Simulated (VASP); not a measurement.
A run of VASP 6.6.1 is set up as follows.

INCAR

```
SYSTEM = Sr2Li3Mo
ALGO = Normal
EDIFF = 1E-6
ENCUT = 520
GGA = PE
ISIF = 2
ISMEAR = 0
LASPH = .True.
LCHARG = .True.
LELF = .True.
LREAL = .False.
LVHAR = .True.
LWAVE = .False.
NBANDS = 30
NELM = 100
PREC = Accurate
SIGMA = 0.1
```

The input KPOINTS:

```
k-points
0
Gamma
  6 6 6
  0 0 0
```

File POSCAR:

```
Sr2Li3Mo
1.0
    2.8010016000      1.6171590300      3.9417009100
   -2.8010016000      1.6171590300      3.9417009100
    0.0000000000     -3.2343180500      3.9417009100
Li Sr Mo
3 2 1
Direct
    0.0000000000      0.0000000000      0.5000000000
    0.5000000000      0.0000000000      0.0000000000
    0.0000000000      0.5000000000      0.0000000000
    0.6297956100      0.6297956100      0.6297956100
    0.3702043900      0.3702043900      0.3702043900
    0.0000000000      0.0000000000      0.0000000000
```

Potentials or basis: VASP PAW PBE potentials, release 64 (Li_sv, Sr_sv, Mo_sv).

The run is started by

```console
$ cat potpaw_PBE.64/Li_sv/POTCAR potpaw_PBE.64/Sr_sv/POTCAR potpaw_PBE.64/Mo_sv/POTCAR > POTCAR
$ mpirun -np 1 vasp_std > vasp.out
```

Task: Estimate the band gap on the k mesh.

Result: Zero (an odd number of electrons rules out a gap without spin polarisation).

Task: Estimate the largest force.

Result: 0.149 eV/Å.

Forces in eV/Å, atoms in the order of the input:
```
Li   0.000  0.000  0.000
Li   0.000  0.000  0.000
Li   0.000  0.000  0.000
Sr   0.000  0.000  0.149
Sr   0.000  0.000 -0.149
Mo   0.000  0.000  0.000
```

Cost: the PBE single point behind this (6 atoms in its input) took 1.7 min (wall time) on one MPI rank of Intel Xeon Platinum 8488C (Sapphire Rapids). The host was shared with other jobs, which can slow a run.
